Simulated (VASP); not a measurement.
CsSi2N3:

```
Cs Si N
1.0
    -3.01532    3.01532    3.65318
     3.01532   -3.01532    3.65318
     3.01532    3.01532   -3.65318
Cs Si N
1 2 3
Direct
  0.50000 0.50000 0.00000
  0.75000 0.25000 0.50000
  0.25000 0.75000 0.50000
  0.50000 0.00000 0.50000
  0.00000 0.50000 0.50000
  0.00000 0.00000 0.00000
```

The cell was generated, and may not be a known phase.

Base run:

```yaml
Program: VASP 6.6.1
Functional: PBE
Potentials_or_basis: VASP PAW PBE potentials, release 64 (Cs_sv, Si, N)
Cutoff: 600 eV
k_mesh: 4 × 4 × 4
Occupations: gaussian, width 0.1 eV
Spin: no spin polarisation
```

Its results: pressure -4.8 GPa.

Task: The run is repeated on the same cell with these changes: spin from no spin polarisation to collinear spin, ferromagnetic start; further incar settings from ALGO = Normal; EDIFF = 1e-06; NBANDS = 25 to ALGO = Normal; EDIFF = 1e-06; NBANDS = 29. What comes out?

Result: Pressure -3.3 GPa; net moment 1.65 μB per cell; site moments Cs -0.03; Si -0.11; N +0.02, +1.63 (each value once) μB.

Caveats: the stress differs along the axes, from -21 to 3 GPa (at least some runs); the stress differs along the axes, from -21 to 6 GPa (at least some runs).

Run times: of two timed runs behind this (PBE single point; inputs of 6 atoms), the shorter took 1.8 min of wall time and the longer 4.5 min, on one MPI rank of Intel Xeon 8481C. Launch command: `mpirun -np 1 vasp_std > vasp.out`. The hosts were shared, so the times are rough.
